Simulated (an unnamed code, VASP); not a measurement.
Two plane-wave programs on Mg16O15

```
CELL_PARAMETERS angstrom
-4.25438 4.25438 4.25438
4.25438 -4.25438 4.25438
4.25438 4.25438 -4.25438
ATOMIC_POSITIONS crystal
Mg 0.99997 0.00032 0.00008
Mg 0.00010 0.25049 0.75025
Mg 0.00004 0.50034 0.50013
Mg 0.00008 0.75039 0.25012
Mg 0.25013 0.00045 0.75027
Mg 0.24633 0.24654 0.50020
Mg 0.24608 0.50028 0.24616
Mg 0.25015 0.75042 0.00029
Mg 0.50012 0.00039 0.50029
Mg 0.50000 0.24661 0.24645
Mg 0.50017 0.50036 0.00017
Mg 0.49997 0.75437 0.75427
Mg 0.75017 0.00048 0.25023
Mg 0.75007 0.25033 0.00025
Mg 0.75392 0.50024 0.75407
Mg 0.75425 0.75444 0.50007
O 0.00011 0.00041 0.50009
O 0.00056 0.25060 0.25034
O 0.99994 0.50029 0.00010
O 0.99938 0.75007 0.74982
O 0.25027 0.00086 0.25039
O 0.25029 0.25064 0.00076
O 0.25027 0.50031 0.74977
O 0.25030 0.74994 0.50013
O 0.50003 0.00040 0.00024
O 0.50011 0.25051 0.74994
O 0.50015 0.75000 0.25057
O 0.74973 0.99956 0.74984
O 0.74973 0.25058 0.50019
O 0.74966 0.50035 0.25045
O 0.74959 0.75001 0.99948
```

Alike in both runs: functional PBE; k mesh 1 × 1 × 1; occupations fermi-dirac, width 0.01 eV; no spin polarisation.

The unnamed code relaxed the structure, and its values are those at the end. VASP's run is a single point on that final structure, the one shown.

```csv
,VASP,unnamed code
version,VASP 6.6.1,unnamed code
potentials or method,"VASP PAW PBE potentials, release 64 (Mg, O), cutoff 520 eV",plane-wave PAW DFT
valence electrons in the cell,122,250
```

The unnamed code gave:

- rms of the force components (eV/Å): 0.005

Question: What did VASP give for the same quantities?

Answer: rms of the force components (eV/Å): 0.006.

VASP's potentials hold 122 valence electrons a cell and the unnamed code's 250, so a difference there can come from the potentials and not from the codes.

Run times:

|  | unnamed code | VASP |
| --- | --- | --- |
| wall time | 7.7 s | not given |
| run on | 2 threads | 1 core |
| processor | AMD EPYC 7R13 (Zen 3) | Intel Xeon 6975P-C |
| GPUs | 1 NVIDIA H100 GPU | none |
| launch command | not recorded | `mpirun -np 1 vasp_gam > vasp.out` |

Each run was timed once on a shared host, so it is rough. The unnamed code's time covers its whole relaxation, of 4 steps. The unnamed code was a development build.
